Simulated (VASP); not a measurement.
# TmC in VASP: a series of runs

Runs on TmC. Level: PBEsol. Tasks: single point.

Everything below comes from runs of VASP 6.6.1. Logs are shortened: lines on timing, memory, paths and dates and some standing lists are left out, and cuts for length are marked.

### 1 The cell of the first run

It takes space group F-43m (No. 216, cubic). Conventional cell: a = 5.384 Å, b = 5.384 Å, c = 5.384 Å, α = 90.00°, β = 90.00°, γ = 90.00°. Tm (site symmetry -43m) has 4 C at 2.33 Å within 3.1 Å. C (site symmetry -43m) has 4 Tm at 2.33 Å within 3.1 Å.

### 2 Single point, PBEsol, collinear spin, ferromagnetic start

INCAR reads:

```
SYSTEM = TmC
PREC = Accurate
ENCUT = 520
EDIFF = 1E-6
ISMEAR = 0
SIGMA = 0.05
LREAL = .False.
LASPH = .True.
NELM = 150
ALGO = Normal
ISIF = 2
LWAVE = .False.
LCHARG = .True.
ISPIN = 2
MAGMOM = 2 0
LORBIT = 11
LMAXMIX = 6
GGA = PS
LELF = .True.
LVHAR = .True.
NBANDS = 24
```

KPOINTS reads:

```
regular mesh
0
Gamma
  10 10 10
  0 0 0
```

POSCAR reads:

```
TmC
1.0
    0.0000000000      2.6918378951      2.6918378951
    2.6918378951      0.0000000000      2.6918378951
    2.6918378951      2.6918378951      0.0000000000
Tm C
1 1
Direct
    0.0000000000      0.0000000000      0.0000000000
    0.2500000000      0.2500000000      0.2500000000
```

Potentials or basis: VASP PAW PBE potentials, release 64 (Tm, C).

Launch:

```
cat potpaw_PBE.64/Tm/POTCAR potpaw_PBE.64/C/POTCAR > POTCAR
mpirun -np 1 vasp_std > vasp.out
```

OUTCAR:

```text
SYSTEM = TmC
   PREC = Accurate
   ENCUT = 520
   EDIFF = 1E-6
   ISMEAR = 0
   LREAL = .False.
   LASPH = .True.
   NELM = 150
   ISIF = 2
   ISPIN = 2
   LORBIT = 11
   GGA = PS

 ion  position               nearest neighbor table
   1  0.000  0.000  0.000-   2 2.33   2 2.33   2 2.33   2 2.33
   2  0.250  0.250  0.250-   1 2.33   1 2.33   1 2.33   1 2.33

  LATTYP: Found a face centered cubic cell.
 ALAT       =     5.3836757902

  Lattice vectors:

 A1 = (   0.0000000000,   2.6918378951,   2.6918378951)
 A2 = (   2.6918378951,   0.0000000000,   2.6918378951)
 A3 = (   2.6918378951,   2.6918378951,   0.0000000000)

Analysis of symmetry for initial positions (statically):
=====================================================================
 Subroutine PRICEL returns:
 Original cell was already a primitive cell.

 Routine SETGRP: Setting up the symmetry group for a
 face centered cubic supercell.

 Subroutine GETGRP returns: Found 24 space group operations
 (whereof 24 operations were pure point group operations)
 out of a pool of 48 trial point group operations.

The static configuration has the point symmetry T_d .

Analysis of symmetry for dynamics (positions and initial velocities):
=====================================================================
 Subroutine PRICEL returns:
 Original cell was already a primitive cell.

 Routine SETGRP: Setting up the symmetry group for a
 face centered cubic supercell.

 Subroutine GETGRP returns: Found 24 space group operations
 (whereof 24 operations were pure point group operations)
 out of a pool of 48 trial point group operations.

The dynamic configuration has the point symmetry T_d .

Analysis of structural, dynamic, and magnetic symmetry:
=====================================================================
 Subroutine PRICEL returns:
 Original cell was already a primitive cell.

 Routine SETGRP: Setting up the symmetry group for a
 face centered cubic supercell.

 Subroutine GETGRP returns: Found 24 space group operations
 (whereof 24 operations were pure point group operations)
 out of a pool of 48 trial point group operations.

The overall configuration has the point symmetry T_d .

 Subroutine INISYM returns: Found 24 space group operations
 (whereof 24 operations are pure point group operations),
 and found     1 'primitive' translations

----------------------------------------------------------------------------------------

                                     Primitive cell

  volume of cell :      39.0101

  direct lattice vectors                    reciprocal lattice vectors
     0.000000000  2.691837895  2.691837895    -0.185746698  0.185746698  0.185746698
     2.691837895  0.000000000  2.691837895     0.185746698 -0.185746698  0.185746698
     2.691837895  2.691837895  0.000000000     0.185746698  0.185746698 -0.185746698

  length of vectors
     3.806833659  3.806833659  3.806833659     0.321722718  0.321722718  0.321722718

  position of ions in fractional coordinates (direct lattice)
     0.000000000  0.000000000  0.000000000
     0.250000000  0.250000000  0.250000000

  ion indices of the primitive-cell ions
   primitive index   ion index
                 1           1
                 2           2

----------------------------------------------------------------------------------------

 KPOINTS: regular mesh

Automatic generation of k-mesh.
 Grid dimensions read from file:
 generate k-points for:   10   10   10

 Generating k-lattice:

  Cartesian coordinates                     Fractional coordinates (reciprocal lattice)
    -0.018574670  0.018574670  0.018574670     0.100000000  0.000000000  0.000000000
     0.018574670 -0.018574670  0.018574670     0.000000000  0.100000000  0.000000000
     0.018574670  0.018574670 -0.018574670     0.000000000  0.000000000  0.100000000

  Length of vectors
     0.032172272  0.032172272  0.032172272

  Shift w.r.t. Gamma in fractional coordinates (k-lattice)
     0.000000000  0.000000000  0.000000000

 Subroutine IBZKPT returns following result:
 ===========================================

 Found     47 irreducible k-points:

 Following reciprocal coordinates:
            Coordinates               Weight
  0.000000  0.000000  0.000000      1.000000
  0.100000  0.000000  0.000000      8.000000
  0.200000  0.000000  0.000000      8.000000
  0.300000  0.000000  0.000000      8.000000
  0.400000  0.000000  0.000000      8.000000
  0.500000  0.000000  0.000000      4.000000
[... 16 lines left out ...]
  0.300000  0.300000  0.000000      6.000000
  0.400000  0.300000  0.000000     24.000000
 [... further k-points ...]
   k-points           NKPTS =     47   k-points in BZ     NKDIM =     47   number of bands    NBANDS=     24
   number of dos      NEDOS =    301   number of ions     NIONS =      2
   total plane-waves  NPLWV =  21952
   dimension x,y,z NGX =    28 NGY =   28 NGZ =   28
   dimension x,y,z NGXF=    56 NGYF=   56 NGZF=   56
   ions per type =               1   1
   NGX,Y,Z   is equivalent  to a cutoff of  12.23, 12.23, 12.23 a.u.
   NGXF,Y,Z  is equivalent  to a cutoff of  24.46, 24.46, 24.46 a.u.
 SYSTEM =  TmC
   PREC   = accura    normal or accurate (medium, high low for compatibility)
   ISTART =      0    job   : 0-new  1-cont  2-samecut
   ICHARG =      2    charge: 1-file 2-atom 10-const
   ISPIN  =      2    spin polarized calculation?
   LNONCOLLINEAR =      F non collinear calculations
   LSORBIT =      F    spin-orbit coupling
   LASPH  =      T    aspherical Exc in radial PAW
   ENCUT  =  520.0 eV  38.22 Ry    6.18 a.u.   7.08  7.08  7.08*2*pi/ulx,y,z
   NELM   =    150;   NELMIN=  2; NELMDL= -5     # of ELM steps
   EDIFF  = 0.1E-05   stopping-criterion for ELM
   LREAL  =      F    real-space projection
   EDIFFG = 0.1E-04   stopping-criterion for IOM
   NSW    =      0    number of steps for IOM
   IBRION =     -1    ionic relax: 0-MD 1-quasi-New 2-CG
   NFREE  =      0    steps in history (QN), initial steepest desc. (CG)
   ISIF   =      2    stress and relaxation
   ISYM   =      2    0-nonsym 1-usesym 2-fastsym
   POTIM  = 0.5000    time-step for ionic-motion
   TEBEG  =    0.0;   TEEND  =   0.0 temperature during run
   PSTRESS=    0.0 pullay stress
   NELECT =      27.0000    total number of electrons
   NUPDOWN=      -1.0000    fix difference up-down
   EMIN   =  10.00;   EMAX   =-10.00  energy-range for DOS
   EFERMI =   0.00;   METHOD = LEGACY
   ISMEAR =     0;   SIGMA  =   0.05  broadening in eV -4-tet -1-fermi 0-gaus
   EFERMI_NEDOS =   21; number of points for ismear=-14 and -15
   IALGO  =     38    algorithm
   IMIX   =      4    mixing-type and parameters
     AMIX     =   0.40;   BMIX     =  1.00
     AMIX_MAG =   1.60;   BMIX_MAG =  1.00
  volume/ion in A,a.u.               =      19.51       131.63
  Fermi-wavevector in a.u.,A,eV,Ry     =   1.448118  2.736546 28.532026  2.097045
  Thomas-Fermi vector in A             =   2.565995
   LORBIT       =     11    0 simple, 1 ext, 2 COOP (PROOUT), +10 PAW based schemes
   GGA     = PS    functional components
   LHFCALC =     F    Hartree Fock is set to
   AEXX    =    0.0000 exact exchange contribution
   IVDW    =     0    specifies the selected vdW correction
   LEPSILON=     F    determine dielectric tensor
   LRPA    =     F    only Hartree local field effects (RPA)
 spin polarized calculation
 Gauss-broadening in eV      SIGMA  =   0.05
  energy-cutoff  :      520.00
  volume of cell :       39.01
 maximum number of plane-waves:      1073
   NGX = 15   NGY = 15   NGZ = 15

 number of electron      27.0000008 magnetization      -0.0031896

 number of electron      27.0000008 magnetization       1.9050669

 Free energy of the ion-electron system (eV)
  ---------------------------------------------------
  ext. energy  EPLUGINS =         0.00000000
  ---------------------------------------------------
  free energy    TOTEN  =       -12.53803058 eV

  energy without entropy =      -12.52579726  energy(sigma->0) =      -12.53191392

 E-fermi :   1.0548     XC(G=0): -10.4401

 val. band max:        1.0539885719   @ k =  -0.4000   0.2000   0.1000
 cond. band min:       1.0567172264   @ k =   0.3000   0.2000   0.0000
 fundamental gap:      0.0027286545
 Fermi energy:         1.0547755700

 spin component 1

 k-point     1 :       0.0000    0.0000    0.0000
  band No.  band energies     occupation
      1     -48.6433      1.00000
      2     -21.5630      1.00000
      3     -21.5630      1.00000
      4     -21.5630      1.00000
      5      -8.4076      1.00000
      6      -0.6266      1.00000
[... 16 lines left out ...]
     23      15.0998      0.00000
     24      15.0998      0.00000

 k-point     2 :       0.1000    0.0000    0.0000
  band No.  band energies     occupation
      1     -48.6419      1.00000
      2     -21.6004      1.00000
      3     -21.5679      1.00000
      4     -21.5679      1.00000
      5      -8.2869      1.00000
      6      -0.6835      1.00000
[... 16 lines left out ...]
     23      15.0908      0.00000
     24      15.0908      0.00000

 k-point     3 :       0.2000    0.0000    0.0000
  band No.  band energies     occupation
      1     -48.6382      1.00000
      2     -21.6964      1.00000
      3     -21.5808      1.00000
      4     -21.5808      1.00000
      5      -7.9745      1.00000
      6      -0.8279      1.00000
[... 16 lines left out ...]
     23      15.3095      0.00000
     24      15.3095      0.00000
[... 514 lines left out ...]
 k-point    23 :       0.3000    0.3000    0.0000
  band No.  band energies     occupation
      1     -48.6305      1.00000
      2     -21.8097      1.00000
      3     -21.6483      1.00000
      4     -21.6483      1.00000
      5      -7.3168      1.00000
      6      -1.4498      1.00000
[... 16 lines left out ...]
     23      14.4567      0.00000
     24      14.4567      0.00000

 k-point    24 :       0.4000    0.3000    0.0000
  band No.  band energies     occupation
      1     -48.6276      1.00000
      2     -21.8600      1.00000
      3     -21.6746      1.00000
      4     -21.6632      1.00000
      5      -7.0800      1.00000
      6      -1.4777      1.00000
[... 16 lines left out ...]
     23      15.1297      0.00000
     24      15.6429      0.00000

 [... further k-points ...]

 spin component 2

 k-point     1 :       0.0000    0.0000    0.0000
  band No.  band energies     occupation
      1     -47.9418      1.00000
      2     -21.0544      1.00000
      3     -21.0543      1.00000
      4     -21.0543      1.00000
      5      -8.1475      1.00000
      6      -0.0257      1.00000
[... 16 lines left out ...]
     23      15.3051      0.00000
     24      15.3051      0.00000

 k-point     2 :       0.1000    0.0000    0.0000
  band No.  band energies     occupation
      1     -47.9403      1.00000
      2     -21.0937      1.00000
      3     -21.0595      1.00000
      4     -21.0595      1.00000
      5      -8.0233      1.00000
      6      -0.1916      1.00000
[... 16 lines left out ...]
     23      15.2854      0.00000
     24      15.2854      0.00000

 k-point     3 :       0.2000    0.0000    0.0000
  band No.  band energies     occupation
      1     -47.9364      1.00000
      2     -21.1946      1.00000
      3     -21.0729      1.00000
      4     -21.0729      1.00000
      5      -7.7019      1.00000
      6      -0.4826      1.00000
[... 16 lines left out ...]
     23      15.4856      0.00000
     24      15.4856      0.00000
[... 514 lines left out ...]
 k-point    23 :       0.3000    0.3000    0.0000
  band No.  band energies     occupation
      1     -47.9283      1.00000
      2     -21.3133      1.00000
      3     -21.1436      1.00000
      4     -21.1436      1.00000
      5      -7.0254      1.00000
      6      -1.2008      1.00000
[... 16 lines left out ...]
     23      14.6287      0.00000
     24      14.6287      0.00000

 k-point    24 :       0.4000    0.3000    0.0000
  band No.  band energies     occupation
      1     -47.9252      1.00000
      2     -21.3660      1.00000
      3     -21.1711      1.00000
      4     -21.1591      1.00000
      5      -6.7821      1.00000
      6      -1.2265      1.00000
[... 16 lines left out ...]
     23      15.3212      0.00000
     24      15.8850      0.00000

 [... further k-points ...]
[... 5 lines left out ...]
  --------------------------------------------------------------------------------------
  -------------------------------------------------------------------------------------
  Total       -1.1822180     -1.1822180     -1.1822180      0.0000000      0.0000000     -0.0000000
  in kB      -48.5547192    -48.5547192    -48.5547192      0.0000000      0.0000000     -0.0000000
  external PRESSURE =     -48.5547192 kB  Pullay stress =       0.0000000 kB

 VOLUME and BASIS-vectors are now :
 -----------------------------------------------------------------------------
  energy-cutoff  :      520.00
  volume of cell :       39.01
      direct lattice vectors                 reciprocal lattice vectors
     0.000000000  2.691837895  2.691837895    -0.185746698  0.185746698  0.185746698
     2.691837895  0.000000000  2.691837895     0.185746698 -0.185746698  0.185746698
     2.691837895  2.691837895  0.000000000     0.185746698  0.185746698 -0.185746698

 POSITION                                       TOTAL-FORCE (eV/Angst)
 -----------------------------------------------------------------------------------
      0.00000      0.00000      0.00000         0.000000      0.000000      0.000000
      1.34592      1.34592      1.34592        -0.000000     -0.000000     -0.000000
 -----------------------------------------------------------------------------------
    total drift:                                0.000000      0.000000      0.000000

  FREE ENERGIE OF THE ION-ELECTRON SYSTEM (eV)
  ---------------------------------------------------
  free  energy   TOTEN  =       -12.5380305816 eV

  energy  without entropy=      -12.5257972578  energy(sigma->0) =      -12.53191392

 total charge

# of ion       s       p       d       f       tot
--------------------------------------------------
    1        2.175   5.989   0.647  12.269  21.081
    2        0.928   1.338   0.000   0.000   2.267
--------------------------------------------------
tot          3.104   7.327   0.647  12.269  23.347

 magnetization (x)

# of ion       s       p       d       f       tot
--------------------------------------------------
    1        0.011  -0.010   0.075   1.567   1.642
    2        0.003   0.111   0.000   0.000   0.113
--------------------------------------------------
tot          0.014   0.101   0.075   1.567   1.756
```

Wall time 3.5 min (1 thread of Intel Xeon Platinum 8488C (Sapphire Rapids), shared host); peak memory 0.24 GiB.

What came out:

```
Free energy                                           : -12.5380 eV
Pressure                                              : -4.9 GPa
Net moment                                            : 1.91 μB per cell
Site moments                                          : Tm +1.64; C +0.11 μB
Valence electrons inside the program's atomic spheres : Tm 21.08; C 2.27
```

Caveat: the magnetic or orbital state may not be the lowest; the PAW data sets were made with another functional, which shifts forces and pressure a little; spin-orbit coupling is left out, which moves the levels of the heavy elements; without U or exact exchange the f levels are misplaced, which can close gaps and shift moments and volumes.

(Continued in part 2 of 2.)
